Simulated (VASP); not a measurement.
Set up this calculation in VASP 6.6.1, as the native input.

```yaml
Task: relaxation of cell and atoms
Functional: PBE
Potentials_or_basis: VASP PAW PBE potentials, release 64 (In_d, Ga_d, N)
Cutoff: 600 eV
k_mesh: 12 × 12 × 4
Occupations: gaussian, width 0.1 eV
Spin: no spin polarisation
Dipole_correction: no
Further_INCAR_settings: ALGO = Normal; EDIFF = 1e-06; IBRION = 2; EDIFFG = -0.01; NSW = 100; ISIF = 3
```

The structure of InGa3N4 lies in POSCAR:

```
InGa3N4
1.0
    3.1278708781      0.0000000000      0.0000000000
    0.0000000000      3.1278708781      0.0000000000
    0.0000000000      0.0000000000      8.7629938729
In Ga N
1 3 4
Direct
    0.0000000000      0.0000000000      0.5000000000
    0.0000000000      0.0000000000      0.0000000000
    0.5000000000      0.5000000000      0.2351419136
    0.5000000000      0.5000000000      0.7648580864
    0.0000000000      0.0000000000      0.7655111582
    0.5000000000      0.5000000000      0.0000000000
    0.0000000000      0.0000000000      0.2344888418
    0.5000000000      0.5000000000      0.5000000000
```

These files were run (other wordings do the same):

INCAR

```
SYSTEM = InGa3N4
PREC = Accurate
ENCUT = 600
EDIFF = 1E-6
ISMEAR = 0
SIGMA = 0.1
LREAL = .False.
LASPH = .True.
NELM = 100
ALGO = Normal
ISIF = 3
LWAVE = .False.
LCHARG = .False.
GGA = PE
IBRION = 2
NSW = 100
EDIFFG = -0.01
```

KPOINTS

```
Automatic mesh
0
Gamma
  12 12 4
  0 0 0
```

Potentials or basis: VASP PAW PBE potentials, release 64 (In_d, Ga_d, N).

Run with:

```sh
$ cat potpaw_PBE.64/In_d/POTCAR potpaw_PBE.64/Ga_d/POTCAR potpaw_PBE.64/N/POTCAR > POTCAR
$ mpirun -np 1 vasp_std > vasp.out
```

It gave:

```
Relaxed volume                        : 10.72 Å³/atom
Relaxed cell                          : a = 3.128 Å, b = 3.128 Å, c = 8.765 Å, α = 90.00°, β = 90.00°, γ = 90.00°
Space group after relaxing (to 0.1 Å) : P4/mmm (No. 123)
Energy gained by relaxing             : 0.0 meV/atom
Ionic steps                           : 3
Pressure after relaxing               : 0.0 GPa
Largest force after relaxing          : 0.005 eV/Å
Band gap on the k mesh                : zero (bands 36 and 37 overlap by 0.51 eV)
```

Caveat: semilocal functionals underestimate gaps, and a narrow one can read as zero; spin-orbit coupling is left out, which moves the levels of the heavy elements.

It took 8.1 min on 1 thread of Intel(R) Xeon(R) 6975P-C (Granite Rapids), on a shared host, peak memory 0.46 GiB.
